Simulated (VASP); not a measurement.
# MgZn3O4 (P4/mmm) in VASP: relaxation of cell and atoms with PBE

Aim: the relaxation of cell and atoms of MgZn3O4 with PBE.

Everything below comes from runs of VASP 6.6.1. Logs are shortened: lines on timing, memory, paths and dates and some standing lists are left out, and cuts for length are marked.

**1. The cell of the first run**

Symmetry: P4/mmm, No. 123, tetragonal system. The conventional cell has a = 3.051 Å, b = 3.051 Å, c = 8.618 Å, α = 90.00°, β = 90.00°, γ = 90.00°. Within 2.8 Å of Mg (site symmetry 4/mmm) lie 6 O at 2.13 to 2.16 Å. Within 2.8 Å of Zn (site symmetry 4mm) lie 6 O at 2.15 to 2.16 Å. Zn (site symmetry 4/mmm) has 6 O at 2.16 to 2.17 Å within 2.9 Å. O (site symmetry 4mm) has 1 Mg at 2.13 Å and 5 Zn at 2.16 to 2.17 Å within 2.8 Å. O (site symmetry 4/mmm) has 6 Zn at 2.16 Å within 2.9 Å. Within 2.8 Å of O (site symmetry 4/mmm) lie 2 Zn at 2.15 Å and 4 Mg at 2.16 Å.

**2. Relaxation of cell and atoms, PBE**

The input, INCAR:

```
SYSTEM = MgZn3O4
ALGO = Normal
EDIFF = 1E-7
EDIFFG = -0.01
ENCUT = 600
GGA = PE
IBRION = 2
ISIF = 3
ISMEAR = 0
LASPH = .True.
LCHARG = .False.
LREAL = .False.
LWAVE = .False.
NELM = 100
NSW = 100
PREC = Accurate
SIGMA = 0.02
```

The input, KPOINTS:

```
k-points
0
Gamma
  10 10 4
  0 0 0
```

The input, POSCAR:

```
MgZn3O4
1.0
    3.0511357730      0.0000000000      0.0000000000
    0.0000000000      3.0511357730      0.0000000000
    0.0000000000      0.0000000000      8.6177080198
Mg Zn O
1 3 4
Direct
    0.0000000000      0.0000000000      0.0000000000
    0.5000000000      0.5000000000      0.2498069481
    0.0000000000      0.0000000000      0.5000000000
    0.5000000000      0.5000000000      0.7501930519
    0.0000000000      0.0000000000      0.2476411702
    0.5000000000      0.5000000000      0.5000000000
    0.0000000000      0.0000000000      0.7523588298
    0.5000000000      0.5000000000      0.0000000000
```

Potentials or basis: VASP PAW PBE potentials, release 64 (Mg, Zn, O).

Run with:

```bash
$ cat potpaw_PBE.64/Mg/POTCAR potpaw_PBE.64/Zn/POTCAR potpaw_PBE.64/O/POTCAR > POTCAR
$ mpirun -np 1 vasp_std > vasp.out
```

OUTCAR:

```text
SYSTEM = MgZn3O4
   EDIFF = 1E-7
   EDIFFG = -0.01
   ENCUT = 600
   GGA = PE
   IBRION = 2
   ISIF = 3
   ISMEAR = 0
   LASPH = .True.
   LREAL = .False.
   NELM = 100
   NSW = 100
   PREC = Accurate

 ion  position               nearest neighbor table
   1  0.000  0.000  0.000-   5 2.13   7 2.13   8 2.16   8 2.16   8 2.16   8 2.16   4 3.05   4 3.05
                             2 3.05   4 3.05   2 3.05   2 3.05   4 3.05   2 3.05
   2  0.500  0.500  0.250-   8 2.15   6 2.16   5 2.16   5 2.16   5 2.16   5 2.16   1 3.05   1 3.05
                             1 3.05   1 3.05
   3  0.000  0.000  0.500-   6 2.16   6 2.16   6 2.16   6 2.16   7 2.17   5 2.17
   4  0.500  0.500  0.750-   8 2.15   6 2.16   7 2.16   7 2.16   7 2.16   7 2.16   1 3.05   1 3.05
                             1 3.05   1 3.05
   5  0.000  0.000  0.248-   1 2.13   2 2.16   2 2.16   2 2.16   2 2.16   3 2.17
   6  0.500  0.500  0.500-   2 2.16   4 2.16   3 2.16   3 2.16   3 2.16   3 2.16
   7  0.000  0.000  0.752-   1 2.13   4 2.16   4 2.16   4 2.16   4 2.16   3 2.17
   8  0.500  0.500  0.000-   2 2.15   4 2.15   1 2.16   1 2.16   1 2.16   1 2.16

  LATTYP: Found a simple tetragonal cell.
 ALAT       =     3.0511357730
 C/A-ratio  =     2.8244262665

  Lattice vectors:

 A1 = (   3.0511357730,   0.0000000000,   0.0000000000)
 A2 = (   0.0000000000,   3.0511357730,   0.0000000000)
 A3 = (   0.0000000000,   0.0000000000,   8.6177080198)

Analysis of symmetry for initial positions (statically):
=====================================================================
 Subroutine PRICEL returns:
 Original cell was already a primitive cell.

 Routine SETGRP: Setting up the symmetry group for a
 simple tetragonal supercell.

 Subroutine GETGRP returns: Found 16 space group operations
 (whereof 16 operations were pure point group operations)
 out of a pool of 16 trial point group operations.

The static configuration has the point symmetry D_4h.

Analysis of symmetry for dynamics (positions and initial velocities):
=====================================================================
 Subroutine PRICEL returns:
 Original cell was already a primitive cell.

 Routine SETGRP: Setting up the symmetry group for a
 simple tetragonal supercell.

 Subroutine GETGRP returns: Found 16 space group operations
 (whereof 16 operations were pure point group operations)
 out of a pool of 16 trial point group operations.

The dynamic configuration has the point symmetry D_4h.

 Subroutine INISYM returns: Found 16 space group operations
 (whereof 16 operations are pure point group operations),
 and found     1 'primitive' translations

----------------------------------------------------------------------------------------

                                     Primitive cell

  volume of cell :      80.2259

  direct lattice vectors                    reciprocal lattice vectors
     3.051135773  0.000000000  0.000000000     0.327746805  0.000000000  0.000000000
     0.000000000  3.051135773  0.000000000     0.000000000  0.327746805  0.000000000
     0.000000000  0.000000000  8.617708020     0.000000000  0.000000000  0.116040135

  length of vectors
     3.051135773  3.051135773  8.617708020     0.327746805  0.327746805  0.116040135

  position of ions in fractional coordinates (direct lattice)
     0.000000000  0.000000000  0.000000000
     0.500000000  0.500000000  0.249806948
     0.000000000  0.000000000  0.500000000
     0.500000000  0.500000000  0.750193052
     0.000000000  0.000000000  0.247641170
     0.500000000  0.500000000  0.500000000
     0.000000000  0.000000000  0.752358830
     0.500000000  0.500000000  0.000000000

  ion indices of the primitive-cell ions
   primitive index   ion index
                 1           1
                 2           2
                 3           3
                 4           4
                 5           5
                 6           6
                 7           7
                 8           8

----------------------------------------------------------------------------------------

 KPOINTS: k-points

Automatic generation of k-mesh.
 Grid dimensions read from file:
 generate k-points for:   10   10    4

 Generating k-lattice:

  Cartesian coordinates                     Fractional coordinates (reciprocal lattice)
     0.032774680  0.000000000  0.000000000     0.100000000  0.000000000  0.000000000
     0.000000000  0.032774680  0.000000000     0.000000000  0.100000000  0.000000000
     0.000000000  0.000000000  0.029010034     0.000000000  0.000000000  0.250000000

  Length of vectors
     0.032774680  0.032774680  0.029010034

  Shift w.r.t. Gamma in fractional coordinates (k-lattice)
     0.000000000  0.000000000  0.000000000

 Subroutine IBZKPT returns following result:
 ===========================================

 Found     63 irreducible k-points:

 Following reciprocal coordinates:
            Coordinates               Weight
  0.000000  0.000000  0.000000      1.000000
  0.100000  0.000000  0.000000      4.000000
  0.200000  0.000000  0.000000      4.000000
  0.300000  0.000000  0.000000      4.000000
  0.400000  0.000000  0.000000      4.000000
  0.500000  0.000000  0.000000      2.000000
[... 16 lines left out ...]
  0.100000  0.000000  0.250000      8.000000
  0.200000  0.000000  0.250000      8.000000
 [... further k-points ...]
   k-points           NKPTS =     63   k-points in BZ     NKDIM =     63   number of bands    NBANDS=     37
   number of dos      NEDOS =    301   number of ions     NIONS =      8
   total plane-waves  NPLWV =  40320
   dimension x,y,z NGX =    24 NGY =   24 NGZ =   70
   dimension x,y,z NGXF=    48 NGYF=   48 NGZF=  140
   ions per type =               1   3   4
   NGX,Y,Z   is equivalent  to a cutoff of  13.08, 13.08, 13.50 a.u.
   NGXF,Y,Z  is equivalent  to a cutoff of  26.15, 26.15, 27.01 a.u.
 SYSTEM =  MgZn3O4
   PREC   = accura    normal or accurate (medium, high low for compatibility)
   ISTART =      0    job   : 0-new  1-cont  2-samecut
   ICHARG =      2    charge: 1-file 2-atom 10-const
   ISPIN  =      1    spin polarized calculation?
   LNONCOLLINEAR =      F non collinear calculations
   LSORBIT =      F    spin-orbit coupling
   LASPH  =      T    aspherical Exc in radial PAW
   ENCUT  =  600.0 eV  44.10 Ry    6.64 a.u.   6.09  6.09 17.21*2*pi/ulx,y,z
   NELM   =    100;   NELMIN=  2; NELMDL= -5     # of ELM steps
   EDIFF  = 0.1E-06   stopping-criterion for ELM
   LREAL  =      F    real-space projection
   EDIFFG = -.1E-01   stopping-criterion for IOM
   NSW    =    100    number of steps for IOM
   IBRION =      2    ionic relax: 0-MD 1-quasi-New 2-CG
   NFREE  =      1    steps in history (QN), initial steepest desc. (CG)
   ISIF   =      3    stress and relaxation
   ISYM   =      2    0-nonsym 1-usesym 2-fastsym
   POTIM  = 0.5000    time-step for ionic-motion
   TEBEG  =    0.0;   TEEND  =   0.0 temperature during run
   PSTRESS=    0.0 pullay stress
   NELECT =      62.0000    total number of electrons
   NUPDOWN=      -1.0000    fix difference up-down
   EMIN   =  10.00;   EMAX   =-10.00  energy-range for DOS
   EFERMI =   0.00;   METHOD = LEGACY
   ISMEAR =     0;   SIGMA  =   0.02  broadening in eV -4-tet -1-fermi 0-gaus
   EFERMI_NEDOS =   21; number of points for ismear=-14 and -15
   IALGO  =     38    algorithm
   IMIX   =      4    mixing-type and parameters
     AMIX     =   0.40;   BMIX     =  1.00
     AMIX_MAG =   1.60;   BMIX_MAG =  1.00
  volume/ion in A,a.u.               =      10.03        67.67
  Fermi-wavevector in a.u.,A,eV,Ry     =   1.502336  2.839004 30.708538  2.257014
  Thomas-Fermi vector in A             =   2.613590
   LORBIT       =      0    0 simple, 1 ext, 2 COOP (PROOUT), +10 PAW based schemes
   GGA     = PE    functional components
   LHFCALC =     F    Hartree Fock is set to
   AEXX    =    0.0000 exact exchange contribution
   IVDW    =     0    specifies the selected vdW correction
   LEPSILON=     F    determine dielectric tensor
   LRPA    =     F    only Hartree local field effects (RPA)
 conjugate gradient relaxation of ions
 non-spin polarized calculation
 Gauss-broadening in eV      SIGMA  =   0.02
  energy-cutoff  :      600.00
  volume of cell :       80.23
 maximum number of plane-waves:      2752
   NGX = 13   NGY = 13   NGZ = 35

--------------------------------------- Ionic step        1  -------------------------------------------

 number of electron      62.0000025 magnetization

 Free energy of the ion-electron system (eV)
  ---------------------------------------------------
  ext. energy  EPLUGINS =         0.00000000
  ---------------------------------------------------
  free energy    TOTEN  =       -37.82916048 eV

  energy without entropy =      -37.82916048  energy(sigma->0) =      -37.82916048

------------------------ aborting loop because EDIFF is reached ----------------------------------------

  FORCE on cell =-STRESS in cart. coord.  units (eV):
  Direction    XX          YY          ZZ          XY          YZ          ZX
  --------------------------------------------------------------------------------------
  -------------------------------------------------------------------------------------
  Total        0.1638123      0.1638123      0.1761475      0.0000000     -0.0000000     -0.0000000
  in kB        3.2714650      3.2714650      3.5178087      0.0000000     -0.0000000     -0.0000000
  external PRESSURE =       3.3535796 kB  Pullay stress =       0.0000000 kB
[... 237 lines left out ...]
  energy  without entropy=      -37.8295231985  energy(sigma->0) =      -37.82952320

--------------------------------------- Ionic step        7  -------------------------------------------

 number of electron      62.0000027 magnetization

 Free energy of the ion-electron system (eV)
  ---------------------------------------------------
  ext. energy  EPLUGINS =         0.00000000
  ---------------------------------------------------
  free energy    TOTEN  =       -37.82954123 eV

  energy without entropy =      -37.82954123  energy(sigma->0) =      -37.82954123

 E-fermi :   2.8994     XC(G=0): -11.7979

 val. band max:        2.7778994355   @ k =   0.5000   0.0000   0.0000
 cond. band min:       3.8813337158   @ k =   0.0000   0.0000   0.0000
 fundamental gap:      1.1034342803
 Fermi energy:         2.8994495906

 k-point     1 :       0.0000    0.0000    0.0000
  band No.  band energies     occupation
      1     -15.5107      2.00000
      2     -14.8371      2.00000
      3     -14.7257      2.00000
      4     -14.0358      2.00000
      5      -3.1364      2.00000
      6      -2.5696      2.00000
[... 949 lines left out ...]
     36      12.4457      0.00000
     37      12.6564      0.00000

 [... further k-points ...]

------------------------ aborting loop because EDIFF is reached ----------------------------------------

  FORCE on cell =-STRESS in cart. coord.  units (eV):
  Direction    XX          YY          ZZ          XY          YZ          ZX
  --------------------------------------------------------------------------------------
  -------------------------------------------------------------------------------------
  Total       -0.0008997     -0.0008997      0.0113425      0.0000000      0.0000000      0.0000000
  in kB       -0.0179323     -0.0179323      0.2260745      0.0000000      0.0000000      0.0000000
  external PRESSURE =       0.0634033 kB  Pullay stress =       0.0000000 kB
[... 23 lines left out ...]
  FREE ENERGIE OF THE ION-ELECTRON SYSTEM (eV)
  ---------------------------------------------------
  free  energy   TOTEN  =       -37.8295412262 eV

  energy  without entropy=      -37.8295412262  energy(sigma->0) =      -37.82954123

 reached required accuracy - stopping structural energy minimisation
```

Wall time 4.6 min (1 thread of Intel Xeon 6975P-C (Granite Rapids), shared host); peak memory 0.34 GiB.

What came out:

| Property | Result |
| --- | --- |
| Free energy | -37.8295 eV |
| Relaxed volume | 10.05 Å³/atom |
| Relaxed cell | a = 3.053 Å, b = 3.053 Å, c = 8.626 Å, α = 90.00°, β = 90.00°, γ = 90.00° |
| Space group after relaxing (to 0.1 Å) | P4/mmm (No. 123) |
| Energy gained by relaxing | 0.0 meV/atom |
| Ionic steps | 7 |
| Pressure after relaxing | 0.0 GPa |
| Largest force after relaxing | 0.004 eV/Å |
| Band gap on the k mesh | 1.10 eV (least direct gap 2.24 eV) |

Forces in eV/Å, atoms in the order of the input:
```
Mg   0.000  0.000  0.000
Zn   0.000  0.000 -0.004
Zn   0.000  0.000  0.000
Zn   0.000  0.000  0.004
O    0.000  0.000  0.002
O    0.000  0.000  0.000
O    0.000  0.000 -0.002
O    0.000  0.000  0.000
```

Step by step:
| step | energy change (eV) | largest force (eV/Å) | pressure (GPa) | volume (Å³) |
| --- | --- | --- | --- | --- |
| 1 | 0.0000 | 0.0464 | 0.34 | 80.23 |
| 2 | -0.0003 | 0.0172 | -0.17 | 80.47 |
| 3 | -0.0003 | 0.0236 | -0.07 | 80.42 |
| 4 | -0.0003 | 0.0116 | -0.03 | 80.40 |
| 5 | -0.0004 | 0.0150 | 0.03 | 80.37 |
| 6 | -0.0004 | 0.0144 | 0.02 | 80.38 |
| 7 | -0.0004 | 0.0044 | 0.01 | 80.38 |

Final structure:
```
Mg Zn O
1.0
     3.05273    0.00000    0.00000
     0.00000    3.05273    0.00000
     0.00000    0.00000    8.62558
Mg Zn O
1 3 4
Direct
  0.00000 0.00000 0.00000
  0.50000 0.50000 0.24961
  0.00000 0.00000 0.50000
  0.50000 0.50000 0.75039
  0.00000 0.00000 0.24709
  0.50000 0.50000 0.50000
  0.00000 0.00000 0.75291
  0.50000 0.50000 0.00000
```
